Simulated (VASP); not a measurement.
# TiH (P4_2/mmc) in VASP: relaxation of cell and atoms with PBEsol

Aim: the relaxation of cell and atoms of TiH with PBEsol.

All numbers are computed with VASP 6.6.1; they aren't measurements. Logs are shortened: lines on timing, memory, paths and dates and some standing lists are left out, and cuts for length are marked.

**1. The cell of the first run**

It takes space group P4_2/mmc (No. 131, tetragonal). Conventional cell: a = 2.947 Å, b = 2.947 Å, c = 4.568 Å, α = 90.00°, β = 90.00°, γ = 90.00°. Within 2.5 Å of Ti (site symmetry mmm) lie 4 H at 1.86 Å. H (site symmetry -4m2) has 4 Ti at 1.86 Å and 2 H at 2.28 Å within 2.5 Å.

**2. Relaxation of cell and atoms, PBEsol**

File INCAR:

```
SYSTEM = TiH
  PREC = Accurate
  ENCUT = 500
  EDIFF = 1E-7
  ISMEAR = -1
  SIGMA = 0.05
  LREAL = .False.
  LASPH = .True.
  NELM = 120
  ALGO = Normal
  ISIF = 3
  LWAVE = .False.
  LCHARG = .False.
  GGA = PS
  IBRION = 2
  NSW = 50
  EDIFFG = -0.03
  GGA_COMPAT = .False.
  NELMIN = 4
```

File KPOINTS:

```
Automatic mesh
0
Gamma
  8 8 5
  0 0 0
```

File POSCAR:

```
TiH
1.0
    2.9474930000      0.0000000000      0.0000000000
    0.0000000000      2.9474930000      0.0000000000
    0.0000000000      0.0000000000      4.5681400000
Ti H
2 2
Direct
    0.5000000000      0.0000000000      0.5000000000
    0.0000000000      0.5000000000      0.0000000000
    0.0000000000      0.0000000000      0.2500000000
    0.0000000000      0.0000000000      0.7500000000
```

Potentials or basis: VASP PAW PBE potentials, release 64 (Ti_sv, H).

Started as:

```bash
> cat potpaw_PBE.64/Ti_sv/POTCAR potpaw_PBE.64/H/POTCAR > POTCAR
> mpirun -np 1 vasp_std > vasp.out
```

OUTCAR:

```text
SYSTEM = TiH
   PREC = Accurate
   ENCUT = 500
   EDIFF = 1E-7
   ISMEAR = -1
   LREAL = .False.
   LASPH = .True.
   NELM = 120
   ISIF = 3
   GGA = PS
   IBRION = 2
   NSW = 50
   EDIFFG = -0.03
   NELMIN = 4

 ion  position               nearest neighbor table
   1  0.500  0.000  0.500-   3 1.86   4 1.86   3 1.86   4 1.86
   2  0.000  0.500  0.000-   3 1.86   4 1.86   3 1.86   4 1.86
   3  0.000  0.000  0.250-   1 1.86   2 1.86   2 1.86   1 1.86
   4  0.000  0.000  0.750-   1 1.86   2 1.86   2 1.86   1 1.86

  LATTYP: Found a simple tetragonal cell.
 ALAT       =     2.9474930000
 C/A-ratio  =     1.5498391345

  Lattice vectors:

 A1 = (   2.9474930000,   0.0000000000,   0.0000000000)
 A2 = (   0.0000000000,   2.9474930000,   0.0000000000)
 A3 = (   0.0000000000,   0.0000000000,   4.5681400000)

Analysis of symmetry for initial positions (statically):
=====================================================================
 Subroutine PRICEL returns:
 Original cell was already a primitive cell.

 Routine SETGRP: Setting up the symmetry group for a
 simple tetragonal supercell.

 Subroutine GETGRP returns: Found 16 space group operations
 (whereof  8 operations were pure point group operations)
 out of a pool of 16 trial point group operations.

The static configuration has the point symmetry D_2h.
 The point group associated with its full space group is D_4h.

Analysis of symmetry for dynamics (positions and initial velocities):
=====================================================================
 Subroutine PRICEL returns:
 Original cell was already a primitive cell.

 Routine SETGRP: Setting up the symmetry group for a
 simple tetragonal supercell.

 Subroutine GETGRP returns: Found 16 space group operations
 (whereof  8 operations were pure point group operations)
 out of a pool of 16 trial point group operations.

The dynamic configuration has the point symmetry D_2h.
 The point group associated with its full space group is D_4h.

 Subroutine INISYM returns: Found 16 space group operations
 (whereof  8 operations are pure point group operations),
 and found     1 'primitive' translations

----------------------------------------------------------------------------------------

                                     Primitive cell

  volume of cell :      39.6867

  direct lattice vectors                    reciprocal lattice vectors
     2.947493000  0.000000000  0.000000000     0.339271374  0.000000000  0.000000000
     0.000000000  2.947493000  0.000000000     0.000000000  0.339271374  0.000000000
     0.000000000  0.000000000  4.568140000     0.000000000  0.000000000  0.218907477

  length of vectors
     2.947493000  2.947493000  4.568140000     0.339271374  0.339271374  0.218907477

  position of ions in fractional coordinates (direct lattice)
     0.500000000  0.000000000  0.500000000
     0.000000000  0.500000000  0.000000000
     0.000000000  0.000000000  0.250000000
     0.000000000  0.000000000  0.750000000

  ion indices of the primitive-cell ions
   primitive index   ion index
                 1           1
                 2           2
                 3           3
                 4           4

----------------------------------------------------------------------------------------

 KPOINTS: Automatic mesh

Automatic generation of k-mesh.
 Grid dimensions read from file:
 generate k-points for:    8    8    5

 Generating k-lattice:

  Cartesian coordinates                     Fractional coordinates (reciprocal lattice)
     0.042408922  0.000000000  0.000000000     0.125000000  0.000000000  0.000000000
     0.000000000  0.042408922  0.000000000     0.000000000  0.125000000  0.000000000
     0.000000000  0.000000000  0.043781495     0.000000000  0.000000000  0.200000000

  Length of vectors
     0.042408922  0.042408922  0.043781495

  Shift w.r.t. Gamma in fractional coordinates (k-lattice)
     0.000000000  0.000000000  0.000000000

 Subroutine IBZKPT returns following result:
 ===========================================

 Found     45 irreducible k-points:

 Following reciprocal coordinates:
            Coordinates               Weight
  0.000000  0.000000  0.000000      1.000000
  0.125000  0.000000  0.000000      4.000000
  0.250000  0.000000  0.000000      4.000000
  0.375000  0.000000  0.000000      4.000000
  0.500000  0.000000  0.000000      2.000000
  0.125000  0.125000  0.000000      4.000000
[... 16 lines left out ...]
  0.375000  0.125000  0.200000     16.000000
  0.500000  0.125000  0.200000      8.000000
 [... further k-points ...]
   k-points           NKPTS =     45   k-points in BZ     NKDIM =     45   number of bands    NBANDS=     17
   number of dos      NEDOS =    301   number of ions     NIONS =      4
   total plane-waves  NPLWV =  20736
   dimension x,y,z NGX =    24 NGY =   24 NGZ =   36
   dimension x,y,z NGXF=    48 NGYF=   48 NGZF=   72
   ions per type =               2   2
   NGX,Y,Z   is equivalent  to a cutoff of  13.54, 13.54, 13.10 a.u.
   NGXF,Y,Z  is equivalent  to a cutoff of  27.07, 27.07, 26.20 a.u.
 SYSTEM =  TiH
   PREC   = accura    normal or accurate (medium, high low for compatibility)
   ISTART =      0    job   : 0-new  1-cont  2-samecut
   ICHARG =      2    charge: 1-file 2-atom 10-const
   ISPIN  =      1    spin polarized calculation?
   LNONCOLLINEAR =      F non collinear calculations
   LSORBIT =      F    spin-orbit coupling
   LASPH  =      T    aspherical Exc in radial PAW
   ENCUT  =  500.0 eV  36.75 Ry    6.06 a.u.   5.37  5.37  8.33*2*pi/ulx,y,z
   NELM   =    120;   NELMIN=  4; NELMDL= -5     # of ELM steps
   EDIFF  = 0.1E-06   stopping-criterion for ELM
   LREAL  =      F    real-space projection
   EDIFFG = -.3E-01   stopping-criterion for IOM
   NSW    =     50    number of steps for IOM
   IBRION =      2    ionic relax: 0-MD 1-quasi-New 2-CG
   NFREE  =      1    steps in history (QN), initial steepest desc. (CG)
   ISIF   =      3    stress and relaxation
   ISYM   =      2    0-nonsym 1-usesym 2-fastsym
   POTIM  = 0.5000    time-step for ionic-motion
   TEBEG  =    0.0;   TEEND  =   0.0 temperature during run
   PSTRESS=    0.0 pullay stress
   NELECT =      26.0000    total number of electrons
   NUPDOWN=      -1.0000    fix difference up-down
   EMIN   =  10.00;   EMAX   =-10.00  energy-range for DOS
   EFERMI =   0.00;   METHOD = LEGACY
   ISMEAR =    -1;   SIGMA  =   0.05  broadening in eV -4-tet -1-fermi 0-gaus
   EFERMI_NEDOS =   21; number of points for ismear=-14 and -15
   IALGO  =     38    algorithm
   IMIX   =      4    mixing-type and parameters
     AMIX     =   0.40;   BMIX     =  1.00
     AMIX_MAG =   1.60;   BMIX_MAG =  1.00
  volume/ion in A,a.u.               =       9.92        66.95
  Fermi-wavevector in a.u.,A,eV,Ry     =   1.421841  2.686889 27.505961  2.021631
  Thomas-Fermi vector in A             =   2.542608
   LORBIT       =      0    0 simple, 1 ext, 2 COOP (PROOUT), +10 PAW based schemes
   GGA     = PS    functional components
   LHFCALC =     F    Hartree Fock is set to
   AEXX    =    0.0000 exact exchange contribution
   IVDW    =     0    specifies the selected vdW correction
   LEPSILON=     F    determine dielectric tensor
   LRPA    =     F    only Hartree local field effects (RPA)
 conjugate gradient relaxation of ions
 non-spin polarized calculation
  energy-cutoff  :      500.00
  volume of cell :       39.69
 maximum number of plane-waves:      1025
 NGX is ok and might be reduce to    24

--------------------------------------- Ionic step        1  -------------------------------------------

 number of electron      25.9999998 magnetization

 Free energy of the ion-electron system (eV)
  ---------------------------------------------------
  ext. energy  EPLUGINS =         0.00000000
  ---------------------------------------------------
  free energy    TOTEN  =       -24.94601585 eV

  energy without entropy =      -24.92852624  energy(sigma->0) =      -24.93727104

------------------------ aborting loop because EDIFF is reached ----------------------------------------

  FORCE on cell =-STRESS in cart. coord.  units (eV):
  Direction    XX          YY          ZZ          XY          YZ          ZX
  --------------------------------------------------------------------------------------
  -------------------------------------------------------------------------------------
  Total       -0.8545141     -0.8545141     -0.6818836     -0.0000000      0.0000000      0.0000000
  in kB      -34.4972779    -34.4972779    -27.5280747     -0.0000000      0.0000000      0.0000000
  external PRESSURE =     -32.1742102 kB  Pullay stress =       0.0000000 kB
[... 137 lines left out ...]
  energy  without entropy=      -24.9388850073  energy(sigma->0) =      -24.94754226

--------------------------------------- Ionic step        5  -------------------------------------------

 number of electron      26.0000006 magnetization

 Free energy of the ion-electron system (eV)
  ---------------------------------------------------
  ext. energy  EPLUGINS =         0.00000000
  ---------------------------------------------------
  free energy    TOTEN  =       -24.95645938 eV

  energy without entropy =      -24.93914641  energy(sigma->0) =      -24.94780289

 E-fermi :   7.6814     XC(G=0): -11.7056

 val. band max:        7.6481495866   @ k =   0.1250   0.1250   0.2000
 cond. band min:       7.6973442986   @ k =   0.2500   0.2500   0.4000
 fundamental gap:      0.0491947120
 Fermi energy:         7.6814390977

 k-point     1 :       0.0000    0.0000    0.0000
  band No.  band energies     occupation
      1     -48.9782      2.00000
      2     -48.8847      2.00000
      3     -25.5596      2.00000
      4     -25.1839      2.00000
      5     -25.1839      2.00000
      6     -25.0736      2.00000
[... 9 lines left out ...]
     16       9.2865      0.00000
     17      10.1620      0.00000
[... 443 lines left out ...]
      1     -48.8862      2.00000
      2     -48.8812      2.00000
      3     -25.5967      2.00000
      4     -25.4353      2.00000
      5     -25.2381      2.00000
      6     -25.2064      2.00000
[... 9 lines left out ...]
     16       9.0399      0.00000
     17      10.0926      0.00000

 [... further k-points ...]

------------------------ aborting loop because EDIFF is reached ----------------------------------------

  FORCE on cell =-STRESS in cart. coord.  units (eV):
  Direction    XX          YY          ZZ          XY          YZ          ZX
  --------------------------------------------------------------------------------------
  -------------------------------------------------------------------------------------
  Total       -0.0540846     -0.0540846      0.0815550      0.0000000      0.0000000      0.0000000
  in kB       -2.2378051     -2.2378051      3.3744192      0.0000000      0.0000000      0.0000000
  external PRESSURE =      -0.3670636 kB  Pullay stress =       0.0000000 kB
[... 19 lines left out ...]
  FREE ENERGIE OF THE ION-ELECTRON SYSTEM (eV)
  ---------------------------------------------------
  free  energy   TOTEN  =       -24.9564593815 eV

  energy  without entropy=      -24.9391464079  energy(sigma->0) =      -24.94780289

 reached required accuracy - stopping structural energy minimisation
```

It took 93 s on 1 thread of Intel Xeon 8481C, shared host; peak memory 0.17 GiB.

What came out:

```
Free energy                           : -24.9565 eV
Relaxed volume                        : 9.68 Å³/atom
Relaxed cell                          : a = 2.919 Å, b = 2.919 Å, c = 4.543 Å, α = 90.00°, β = 90.00°, γ = 90.00°
Space group after relaxing (to 0.1 Å) : P4_2/mmc (No. 131)
Energy gained by relaxing             : 2.6 meV/atom
Ionic steps                           : 5
Pressure after relaxing               : 0.0 GPa
Band gap on the k mesh                : zero (bands 13 and 14 overlap by 0.42 eV)
```

Stress tensor (GPa, compression positive):
```
-0.22  0.00  0.00
 0.00 -0.22  0.00
 0.00  0.00  0.34
```

The path:
| step | energy change (eV) | largest force (eV/Å) | pressure (GPa) | volume (Å³) |
| --- | --- | --- | --- | --- |
| 1 | 0.0000 | 0.0000 | -3.22 | 39.69 |
| 2 | -0.0099 | 0.0000 | 0.59 | 38.55 |
| 3 | -0.0102 | 0.0000 | 0.07 | 38.71 |
| 4 | -0.0102 | 0.0000 | -0.01 | 38.72 |
| 5 | -0.0104 | 0.0000 | -0.04 | 38.72 |

Final structure:
```
Ti H
1.0
     2.91943    0.00000    0.00000
     0.00000    2.91943    0.00000
     0.00000    0.00000    4.54324
Ti H
2 2
Direct
  0.50000 0.00000 0.50000
  0.00000 0.50000 0.00000
  0.00000 0.00000 0.25000
  0.00000 0.00000 0.75000
```

Caveat: the PAW data sets were made with another functional, which shifts forces and pressure a little.

The gap in the log of VASP goes by the Fermi energy; the results here count the filled bands.